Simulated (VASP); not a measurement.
Crystal: ZrC4.

```xyz
5
Lattice="-2.6825 2.6825 1.7235 2.6825 -2.6825 1.7235 2.6825 2.6825 -1.7235" Properties=species:S:1:pos:R:3 pbc="T T T"
Zr    0.0000    0.0000    0.0000
C     0.5912    3.0930    0.0000
C     0.4105    2.0913    1.7235
C     2.0913   -0.4105    1.7235
C     2.2720    0.5912    0.0000
```

The cell was generated, and may not be a known phase.

* Program: VASP 6.6.1
* Task: relaxation of cell and atoms
* Functional: PBE
* Potentials or basis: VASP PAW PBE potentials, release 64 (Zr_sv, C)
* Cutoff: 600 eV
* k mesh: 14 × 14 × 14
* Occupations: gaussian, width 0.1 eV
* Spin: no spin polarisation

At the start: pressure 0.0 GPa; volume 9.92 Å³/atom.

Where does the relaxation end?

Over 8 steps the energy falls by 5.6 meV/atom and the volume is 9.79 Å³/atom (-1.4 %); space group I4/m (No. 87, to 0.1 Å) before and after.

Step by step:
```
step  energy change (eV)  largest force (eV/Å)  pressure (GPa)  volume (Å³)
   1              0.0000                0.2476            0.02        49.61
   2             -0.0146                0.4213           -3.25        49.61
   3             -0.0158                0.2696           -2.70        49.61
   4             -0.0248                0.2681           -1.58        49.18
   5             -0.0251                0.2702           -1.37        49.10
   6             -0.0275                0.1105            0.47        48.88
   7             -0.0279                0.0110           -0.04        48.94
   8             -0.0279                0.0090           -0.05        48.93
```

Final structure:
```yaml
crystal:
  lattice:
    - [-2.69399, 2.69399, 1.68561]
    - [2.69399, -2.69399, 1.68561]
    - [2.69399, 2.69399, -1.68561]
  atoms:
    - { symbol: Zr, position: [0.00000, 0.00000, 0.00000] }
    - { symbol: C, position: [0.57805, 0.11054, 0.68858] }
    - { symbol: C, position: [0.88946, 0.57805, 0.46751] }
    - { symbol: C, position: [0.42195, 0.88946, 0.31142] }
    - { symbol: C, position: [0.11054, 0.42195, 0.53249] }
```

Run time: the PBE cell relaxation behind this (5 atoms in its input) needed 25 min of wall time on one MPI rank of Intel Xeon 6975P-C. The command was `mpirun -np 1 vasp_std > vasp.out`. The host was shared with other jobs.
